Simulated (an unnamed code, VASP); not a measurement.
# One calculation of BaCdCl4, two programs

Contents of INCAR:

```
SYSTEM = BaCdCl4
  PREC = Accurate
  ENCUT = 600
  EDIFF = 1E-6
  ISMEAR = 0
  SIGMA = 0.02
  LREAL = .FALSE.
  LASPH = .TRUE.
  NELM = 60
  ALGO = Normal
  ISIF = 3
  LWAVE = .FALSE.
  LCHARG = .FALSE.
  GGA = PE
  IBRION = 2
  NSW = 100
  EDIFFG = -0.01
```

The input KPOINTS:

```
Automatic mesh
0
G
  6 6 6
  0 0 0
```

File POSCAR:

```
BaCdCl4
1.0
   -3.4581670820      3.4581670820      4.0400006216
    3.4581670820     -3.4581670820      4.0400006216
    3.4581670820      3.4581670820     -4.0400006216
Ba Cd Cl
1 1 4
Direct
    0.5000000000      0.5000000000      0.0000000000
    0.0000000000      0.0000000000      0.0000000000
    0.9740340148      0.3868806815      0.0000000000
    0.3868806815      0.9740340148      0.0000000000
    0.6131193185      0.6131193185      0.5871533333
    0.0259659852      0.0259659852      0.4128466667
```

Input for the unnamed code:

```yaml
crystal:
  lattice:
    - [-3.458167082, 3.458167082, 4.0400006216]
    - [3.458167082, -3.458167082, 4.0400006216]
    - [3.458167082, 3.458167082, -4.0400006216]
  atoms:
    - { symbol: Ba, position: [0.5, 0.5, 0.0] }
    - { symbol: Cd, position: [0.0, 0.0, 0.0] }
    - { symbol: Cl, position: [0.9740340148, 0.3868806815, 0.0] }
    - { symbol: Cl, position: [0.3868806815, 0.9740340148, 0.0] }
    - { symbol: Cl, position: [0.6131193185, 0.6131193185, 0.5871533333] }
    - { symbol: Cl, position: [0.0259659852, 0.0259659852, 0.4128466667] }
basis:
  ecutwfc: 420
kpoints:
  mp_grid: { grid: [6, 6, 6] }
hamiltonian:
  xc: pbe
scf:
  occupations: { method: gaussian, width: 0.02 }
output:
  forces: true
  stress: true
  eigenvalues: true
relax:
  adjacent_minimum: "off"
  f_tol: 0.01
  max_steps: 80
  cell: { stress_tol: 0.05 }
```

Alike in both runs: task relaxation of cell and atoms; functional PBE; k mesh 6 × 6 × 6; occupations gaussian, width 0.02 eV; no spin polarisation.

|  | VASP | unnamed code |
| --- | --- | --- |
| version | VASP 6.6.1 | unnamed code |
| potentials or method | VASP PAW PBE potentials, release 64 (Ba_sv, Cd, Cl) | scalar-relativistic, plane waves, PAW |
| plane-wave cutoff (eV) | 600 | 420 |
| valence electrons in the cell | 50 | 58 |

|  | VASP | unnamed code | unnamed code less VASP |
| --- | --- | --- | --- |
| gap on the k mesh at the Fermi level, each at its own relaxed structure (eV) | 3.70 | 3.71 | +0.009 |
| relaxed volume (Å³/atom) | 32.62 | 32.24 | -0.382 |
| relaxed length of the cell vector where the two differ most in proportion (Å) | 6.367 | 6.341 | -0.0257 |

VASP's potentials hold 50 valence electrons a cell and the unnamed code's 58, so a difference there can come from the potentials and not from the codes.

Spin-orbit coupling is off throughout.

Run times:

- unnamed code: 74 s of wall time on 1 thread of an Arm Neoverse V2, started by `dft run input.yaml --threads 1 --pin off --max-ram 2560MiB --backend cpu --events-out ev --progress --plain --runs-dir out`.

Each run was timed once on a host shared with other jobs, which can slow it. The unnamed code's time covers its whole relaxation, of 5 steps. The unnamed code was a development build. These times show the scale of the cost.
